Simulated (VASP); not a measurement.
Here is a VASP 6.6.1 calculation.

Contents of INCAR:

```
  ALGO = Normal
  EDIFF = 1E-6
  ENCUT = 820
  GGA = PS
  GGA_COMPAT = False
  ISIF = 2
  ISMEAR = 0
  LASPH = True
  LCHARG = True
  LELF = True
  LREAL = False
  LVHAR = True
  LWAVE = False
  NBANDS = 26
  NELM = 120
  PREC = Accurate
  SIGMA = 0.15
```

File KPOINTS:

```
k-points
0
Gamma
  24 24 12
```

File POSCAR:

```
Cu
1.0
    2.4533046400      0.0000000000      0.0000000000
   -1.2266523200      2.1246241415      0.0000000000
    0.0000000000      0.0000000000      4.1708632185
Cu
2
Direct
    0.3333333333      0.6666666667      0.2500000000
    0.6666666667      0.3333333333      0.7500000000
```

Potentials or basis: VASP PAW PBE potentials, release 64 (Cu_sv_GW).

Run with:

```console
$ cat potpaw_PBE.64/Cu_sv_GW/POTCAR > POTCAR
$ mpirun -np 1 vasp_std > vasp.out
```

Q: Predict the band gap on the k mesh.

A: Zero (bands 19 and 20 overlap by 6.45 eV).

Q: What does it give for the pressure?

A: 6.2 GPa.

Stress tensor (GPa, compression positive):
```
9.05 0.00 0.00
0.00 9.05 0.00
0.00 0.00 0.38
```

Caveat: the stress differs along the axes, from 0 to 9 GPa; the PAW data sets were made with another functional, which shifts forces and pressure a little.

The PBEsol single point behind this (2 atoms in its input) took 9.1 min of wall time on one MPI rank of AMD EPYC 7R43 (Zen 3). The host was shared, so the time is rough.
